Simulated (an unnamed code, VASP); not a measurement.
# Two plane-wave programs on Hf2S

```xyz
6
Lattice="3.3743 0.0000 0.0000 -1.6871 2.9222 0.0000 0.0000 0.0000 11.7174" Properties=species:S:1:pos:R:3 pbc="T T T"
Hf    0.0387    1.9279    1.1759
Hf    1.6799    1.0022    7.0563
Hf   -0.0274    1.9551    4.6239
Hf    1.6318    0.9928   10.5740
S    -0.0490   -0.0112    2.9086
S     0.0075   -0.0511    8.8090
```

Change from the starting cell: atoms moved at random, drawn with an rms of 0.05 Å.

Alike in both runs: task single point; functional PBEsol; k mesh 9 × 9 × 3; occupations fermi-dirac, width 0.05 eV; no spin polarisation.

|  | VASP | unnamed code |
| --- | --- | --- |
| version | VASP 6.6.1 | unnamed code |
| potentials or method | VASP PAW PBE potentials, release 64 (Hf_pv, S) | unnamed-code PAW |
| plane-wave cutoff (eV) | 520 | 420 |
| valence electrons in the cell | 52 | 116 |

```csv
,VASP,unnamed code,unnamed code less VASP
gap on the k mesh at the Fermi level (eV),none,none,-
pressure (GPa),-3.0,-2.6,+0.45
"traceless stress, the component that is largest in VASP (GPa)",0.48,0.48,+0.003
rms of the force components (eV/Å),0.312,0.313,+0.0010
```

VASP's potentials were made for PBE, not for PBEsol. Atom by atom the forces differ by 0.003 eV/Å (rms over components). A gap of «none» marks a metal or a gap that the smearing closes. With one functional, cell and mesh, what is left measures potentials, basis and numerics. VASP's potentials hold 52 valence electrons a cell and the unnamed code's 116, so a difference there can come from the potentials and not from the codes.

Neither program's run includes spin-orbit coupling.

Cost of the runs:

- unnamed code: 73 s of wall time on 1 thread of an Intel Xeon at 2.3 GHz, started by `dft run input.yaml --threads 1 --pin off --max-ram 3584MiB --backend cpu --events-out ev --progress --plain --runs-dir out`.

Each run was timed once on a shared host, so it is rough. A time includes anything else that the run computed. The unnamed code was a development build. These times show the scale of the cost.
